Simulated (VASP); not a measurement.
# Ni (Fm-3m) in VASP: a series of runs

Runs on Ni. Level: r2SCAN. Tasks: single point.

Everything below comes from runs of VASP 6.6.1. Logs are shortened: lines on timing, memory, paths and dates and some standing lists are left out, and cuts for length are marked.

## 1. The cell of the first run

The structure is cubic, space group Fm-3m (No. 225). The conventional cell has a = 3.475 Å, b = 3.475 Å, c = 3.475 Å, α = 90.00°, β = 90.00°, γ = 90.00°. Ni (site symmetry m-3m) has 12 Ni at 2.46 Å within 3.2 Å.

## 2. Single point, r2SCAN, collinear spin, ferromagnetic start

POSCAR

```
Ni
1.0
    0.0000000000      1.7375729330      1.7375729330
    1.7375729330      0.0000000000      1.7375729330
    1.7375729330      1.7375729330      0.0000000000
Ni
1
Direct
    0.0000000000      0.0000000000      0.0000000000
```

INCAR.step1

```
SYSTEM = Ni
PREC = Accurate ; ENCUT = 660
ISMEAR = 0 ; SIGMA = 0.1
LREAL = .False. ; LASPH = .True.
NELM = 200 ; ISPIN = 2
MAGMOM = 2 ; LMAXMIX = 4
NBANDS = 15 ; GGA = PE
ALGO = Normal ; EDIFF = 1E-5
LWAVE = .True. ; LCHARG = .False.
GGA_COMPAT = .False.
```

INCAR.step2

```
SYSTEM = Ni
PREC = Accurate ; ENCUT = 660
EDIFF = 1E-6 ; ISMEAR = 0
SIGMA = 0.1 ; LREAL = .False.
LASPH = .True. ; NELM = 200
ALGO = Normal ; ISIF = 2
LWAVE = .False. ; LCHARG = .True.
ISPIN = 2 ; MAGMOM = 2
LORBIT = 11 ; LMAXMIX = 4
METAGGA = R2SCAN ; LMIXTAU = .True.
LELF = .True. ; LVHAR = .True.
NBANDS = 15 ; ISTART = 1
GGA_COMPAT = .False.
```

KPOINTS

```
regular mesh
0
Gamma
  8 8 8
  0 0 0
```

Potentials or basis: VASP PAW PBE potentials, release 64 (Ni).

Started as:

```
$ cat potpaw_PBE.64/Ni/POTCAR > POTCAR
$ cp INCAR.step1 INCAR
$ mpirun -np 1 vasp_std > vasp.out
$ cp INCAR.step2 INCAR
$ mpirun -np 1 vasp_std > vasp.out
```

OUTCAR:

```text
SYSTEM = Ni
   PREC = Accurate
   ENCUT = 660
   EDIFF = 1E-6
   ISMEAR = 0
   LREAL = .False.
   LASPH = .True.
   NELM = 200
   ISIF = 2
   ISPIN = 2
   LORBIT = 11
   METAGGA = R2SCAN
   ISTART = 1

 ion  position               nearest neighbor table
   1  0.000  0.000  0.000-

  LATTYP: Found a face centered cubic cell.
 ALAT       =     3.4751458660

  Lattice vectors:

 A1 = (   0.0000000000,   1.7375729330,   1.7375729330)
 A2 = (   1.7375729330,   0.0000000000,   1.7375729330)
 A3 = (   1.7375729330,   1.7375729330,   0.0000000000)

Analysis of symmetry for initial positions (statically):
=====================================================================
 Subroutine PRICEL returns:
 Original cell was already a primitive cell.

 Routine SETGRP: Setting up the symmetry group for a
 face centered cubic supercell.

 Subroutine GETGRP returns: Found 48 space group operations
 (whereof 48 operations were pure point group operations)
 out of a pool of 48 trial point group operations.

The static configuration has the point symmetry O_h .

Analysis of symmetry for dynamics (positions and initial velocities):
=====================================================================
 Subroutine PRICEL returns:
 Original cell was already a primitive cell.

 Routine SETGRP: Setting up the symmetry group for a
 face centered cubic supercell.

 Subroutine GETGRP returns: Found 48 space group operations
 (whereof 48 operations were pure point group operations)
 out of a pool of 48 trial point group operations.

The dynamic configuration has the point symmetry O_h .

Analysis of structural, dynamic, and magnetic symmetry:
=====================================================================
 Subroutine PRICEL returns:
 Original cell was already a primitive cell.

 Routine SETGRP: Setting up the symmetry group for a
 face centered cubic supercell.

 Subroutine GETGRP returns: Found 48 space group operations
 (whereof 48 operations were pure point group operations)
 out of a pool of 48 trial point group operations.

The overall configuration has the point symmetry O_h .

 Subroutine INISYM returns: Found 48 space group operations
 (whereof 48 operations are pure point group operations),
 and found     1 'primitive' translations

----------------------------------------------------------------------------------------

                                     Primitive cell

  volume of cell :      10.4920

  direct lattice vectors                    reciprocal lattice vectors
     0.000000000  1.737572933  1.737572933    -0.287757705  0.287757705  0.287757705
     1.737572933  0.000000000  1.737572933     0.287757705 -0.287757705  0.287757705
     1.737572933  1.737572933  0.000000000     0.287757705  0.287757705 -0.287757705

  length of vectors
     2.457299207  2.457299207  2.457299207     0.498410966  0.498410966  0.498410966

  position of ions in fractional coordinates (direct lattice)
     0.000000000  0.000000000  0.000000000

  ion indices of the primitive-cell ions
   primitive index   ion index
                 1           1

----------------------------------------------------------------------------------------

 KPOINTS: regular mesh

Automatic generation of k-mesh.
 Grid dimensions read from file:
 generate k-points for:    8    8    8

 Generating k-lattice:

  Cartesian coordinates                     Fractional coordinates (reciprocal lattice)
    -0.035969713  0.035969713  0.035969713     0.125000000  0.000000000  0.000000000
     0.035969713 -0.035969713  0.035969713     0.000000000  0.125000000  0.000000000
     0.035969713  0.035969713 -0.035969713     0.000000000  0.000000000  0.125000000

  Length of vectors
     0.062301371  0.062301371  0.062301371

  Shift w.r.t. Gamma in fractional coordinates (k-lattice)
     0.000000000  0.000000000  0.000000000

 Subroutine IBZKPT returns following result:
 ===========================================

 Found     29 irreducible k-points:

 Following reciprocal coordinates:
            Coordinates               Weight
  0.000000  0.000000  0.000000      1.000000
  0.125000  0.000000  0.000000      8.000000
  0.250000  0.000000  0.000000      8.000000
  0.375000  0.000000  0.000000      8.000000
  0.500000  0.000000  0.000000      4.000000
  0.125000  0.125000  0.000000      6.000000
[... 16 lines left out ...]
  0.500000  0.250000  0.125000     48.000000
 -0.375000  0.250000  0.125000     24.000000
 [... further k-points ...]
   k-points           NKPTS =     29   k-points in BZ     NKDIM =     29   number of bands    NBANDS=     15
   number of dos      NEDOS =    301   number of ions     NIONS =      1
   total plane-waves  NPLWV =  13824
   dimension x,y,z NGX =    24 NGY =   24 NGZ =   24
   dimension x,y,z NGXF=    48 NGYF=   48 NGZF=   48
   ions per type =               1
   NGX,Y,Z   is equivalent  to a cutoff of  16.24, 16.24, 16.24 a.u.
   NGXF,Y,Z  is equivalent  to a cutoff of  32.47, 32.47, 32.47 a.u.
 SYSTEM =  Ni
   PREC   = accura    normal or accurate (medium, high low for compatibility)
   ISTART =      1    job   : 0-new  1-cont  2-samecut
   ICHARG =      0    charge: 1-file 2-atom 10-const
   ISPIN  =      2    spin polarized calculation?
   LNONCOLLINEAR =      F non collinear calculations
   LSORBIT =      F    spin-orbit coupling
   LASPH  =      T    aspherical Exc in radial PAW
   ENCUT  =  660.0 eV  48.51 Ry    6.96 a.u.   5.15  5.15  5.15*2*pi/ulx,y,z
   NELM   =    200;   NELMIN=  2; NELMDL=  0     # of ELM steps
   EDIFF  = 0.1E-05   stopping-criterion for ELM
   LREAL  =      F    real-space projection
   EDIFFG = 0.1E-04   stopping-criterion for IOM
   NSW    =      0    number of steps for IOM
   IBRION =     -1    ionic relax: 0-MD 1-quasi-New 2-CG
   NFREE  =      0    steps in history (QN), initial steepest desc. (CG)
   ISIF   =      2    stress and relaxation
   ISYM   =      2    0-nonsym 1-usesym 2-fastsym
   POTIM  = 0.5000    time-step for ionic-motion
   TEBEG  =    0.0;   TEEND  =   0.0 temperature during run
   PSTRESS=    0.0 pullay stress
   NELECT =      10.0000    total number of electrons
   NUPDOWN=      -1.0000    fix difference up-down
   EMIN   =  10.00;   EMAX   =-10.00  energy-range for DOS
   EFERMI =   0.00;   METHOD = LEGACY
   ISMEAR =     0;   SIGMA  =   0.10  broadening in eV -4-tet -1-fermi 0-gaus
   EFERMI_NEDOS =   21; number of points for ismear=-14 and -15
   IALGO  =     38    algorithm
   IMIX   =      4    mixing-type and parameters
     AMIX     =   0.40;   BMIX     =  1.00
     AMIX_MAG =   1.60;   BMIX_MAG =  1.00
  volume/ion in A,a.u.               =      10.49        70.80
  Fermi-wavevector in a.u.,A,eV,Ry     =   1.611097  3.044533 35.315755  2.595635
  Thomas-Fermi vector in A             =   2.706542
   LORBIT       =     11    0 simple, 1 ext, 2 COOP (PROOUT), +10 PAW based schemes
   METAGGA = R2SCAN    functional components
   LHFCALC =     F    Hartree Fock is set to
   AEXX    =    0.0000 exact exchange contribution
   IVDW    =     0    specifies the selected vdW correction
   LEPSILON=     F    determine dielectric tensor
   LRPA    =     F    only Hartree local field effects (RPA)
 spin polarized calculation
 Gauss-broadening in eV      SIGMA  =   0.10
  energy-cutoff  :      660.00
  volume of cell :       10.49
 maximum number of plane-waves:       415
 NGX is ok and might be reduce to    24

 number of electron      10.0000002 magnetization       0.6992188

 Free energy of the ion-electron system (eV)
  ---------------------------------------------------
  ext. energy  EPLUGINS =         0.00000000
  ---------------------------------------------------
  free energy    TOTEN  =       -11.95069068 eV

  energy without entropy =      -11.94345509  energy(sigma->0) =      -11.94707288

 E-fermi :   9.8525     XC(G=0): -14.6349

 val. band max:        9.8347242480   @ k =  -0.3750   0.2500   0.0000
 cond. band min:       9.9024871781   @ k =   0.3750   0.1250   0.0000
 fundamental gap:      0.0677629302
 Fermi energy:         9.8525064803

 spin component 1

 k-point     1 :       0.0000    0.0000    0.0000
  band No.  band energies     occupation
      1       0.1729      1.00000
      2       6.8195      1.00000
      3       6.8195      1.00000
      4       6.8195      1.00000
      5       8.1695      1.00000
      6       8.1696      1.00000
      7      34.6971      0.00000
      8      39.1459      0.00000
      9      39.1459      0.00000
     10      39.1460      0.00000
     11      41.8902      0.00000
     12      41.8902      0.00000
     13      41.8902      0.00000
     14      45.2562      0.00000
     15      51.8597      0.00000
[... 397 lines left out ...]
 k-point    24 :      -0.3750    0.2500    0.1250
  band No.  band energies     occupation
      1       5.2580      1.00000
      2       6.2007      1.00000
      3       6.7747      1.00000
      4       7.5698      1.00000
      5       8.6970      1.00000
      6      13.1957      0.00000
      7      16.2200      0.00000
      8      26.6098      0.00000
      9      27.8190      0.00000
     10      37.0726      0.00000
     11      41.2980      0.00000
     12      49.1151      0.00000
     13      51.1037      0.00000
     14      51.8695      0.00000
     15      53.0542      0.00000

 [... further k-points ...]

 spin component 2

 k-point     1 :       0.0000    0.0000    0.0000
  band No.  band energies     occupation
      1      -0.0838      1.00000
      2       8.1148      1.00000
      3       8.1148      1.00000
      4       8.1148      1.00000
      5       8.8901      1.00000
      6       8.8902      1.00000
      7      34.4365      0.00000
      8      39.2441      0.00000
      9      39.2441      0.00000
     10      39.2441      0.00000
     11      42.1851      0.00000
     12      42.1851      0.00000
     13      42.1851      0.00000
     14      45.3114      0.00000
     15      52.7640      0.00000
[... 397 lines left out ...]
 k-point    24 :      -0.3750    0.2500    0.1250
  band No.  band energies     occupation
      1       6.0413      1.00000
      2       6.6726      1.00000
      3       7.7453      1.00000
      4       8.3995      1.00000
      5       9.9903      0.02565
      6      13.5231      0.00000
      7      16.7468      0.00000
      8      26.7135      0.00000
      9      28.0165      0.00000
     10      37.2098      0.00000
     11      41.4697      0.00000
     12      49.3178      0.00000
     13      52.1971      0.00000
     14      52.6343      0.00000
     15      53.7271      0.00000

 [... further k-points ...]

------------------------ aborting loop because EDIFF is reached ----------------------------------------

  FORCE on cell =-STRESS in cart. coord.  units (eV):
  Direction    XX          YY          ZZ          XY          YZ          ZX
  --------------------------------------------------------------------------------------
  -------------------------------------------------------------------------------------
  Total        0.0260962      0.0260962      0.0260962     -0.0000000     -0.0000000      0.0000000
  in kB        3.9850084      3.9850084      3.9850084     -0.0000000     -0.0000000      0.0000000
  external PRESSURE =       3.9850084 kB  Pullay stress =       0.0000000 kB

 VOLUME and BASIS-vectors are now :
 -----------------------------------------------------------------------------
  energy-cutoff  :      660.00
  volume of cell :       10.49
      direct lattice vectors                 reciprocal lattice vectors
     0.000000000  1.737572933  1.737572933    -0.287757705  0.287757705  0.287757705
     1.737572933  0.000000000  1.737572933     0.287757705 -0.287757705  0.287757705
     1.737572933  1.737572933  0.000000000     0.287757705  0.287757705 -0.287757705

 POSITION                                       TOTAL-FORCE (eV/Angst)
 -----------------------------------------------------------------------------------
      0.00000      0.00000      0.00000         0.000000      0.000000      0.000000
 -----------------------------------------------------------------------------------
    total drift:                               -0.000000      0.000000      0.000000

  FREE ENERGIE OF THE ION-ELECTRON SYSTEM (eV)
  ---------------------------------------------------
  free  energy   TOTEN  =       -11.9506906838 eV

  energy  without entropy=      -11.9434550854  energy(sigma->0) =      -11.94707288

 total charge

# of ion       s       p       d       tot
------------------------------------------
    1        0.529   0.553   8.331   9.412

 magnetization (x)

# of ion       s       p       d       tot
------------------------------------------
    1       -0.011  -0.044   0.773   0.718
```

Wall time 82 s (1 thread of Intel Xeon 8481C, shared host); peak memory 0.16 GiB.

What came out:

* Free energy: -11.9507 eV
* Pressure: 0.4 GPa
* Net moment: 0.70 μB per cell
* Site moments: Ni +0.72 μB
* Valence electrons inside the program's atomic spheres: Ni 9.41

Levels at points of the mesh, in eV from the Fermi level:
Spin up:
| k point | band 1 | band 2 | band 3 | band 4 | band 5 | band 6 | band 7 | band 8 | band 9 | band 10 |
| --- | --- | --- | --- | --- | --- | --- | --- | --- | --- | --- |
| (0.00, 0.00, 0.00) | -9.68 | -3.03 | -3.03 | -3.03 | -1.68 | -1.68 | 24.84 | 29.29 | 29.29 | 29.29 |
| (0.50, 0.00, 0.00) | -5.49 | -2.96 | -2.96 | -1.05 | -1.05 | -0.48 | 5.90 | 23.28 | 26.29 | 26.29 |
| (0.50, 0.50, 0.00) | -5.29 | -4.90 | -0.96 | -0.96 | -0.93 | 2.49 | 9.67 | 15.75 | 15.75 | 20.53 |
Spin down:
| k point | band 3 | band 4 | band 5 | band 6 | band 7 | band 8 |
| --- | --- | --- | --- | --- | --- | --- |
| (0.00, 0.00, 0.00) | -1.74 | -1.74 | -0.96 | -0.96 | 24.58 | 29.39 |
| (0.50, 0.00, 0.00) | -2.08 | -0.71 | 0.15 | 0.15 | 6.58 | 23.15 |
| (0.50, 0.50, 0.00) | -0.18 | 0.53 | 0.53 | 2.24 | 10.00 | 15.81 |

Caveat: the k points lie up to 0.39 Å⁻¹ apart; the PAW data sets were made with another functional, which shifts forces and pressure a little.

(Continued in part 2 of 2.)
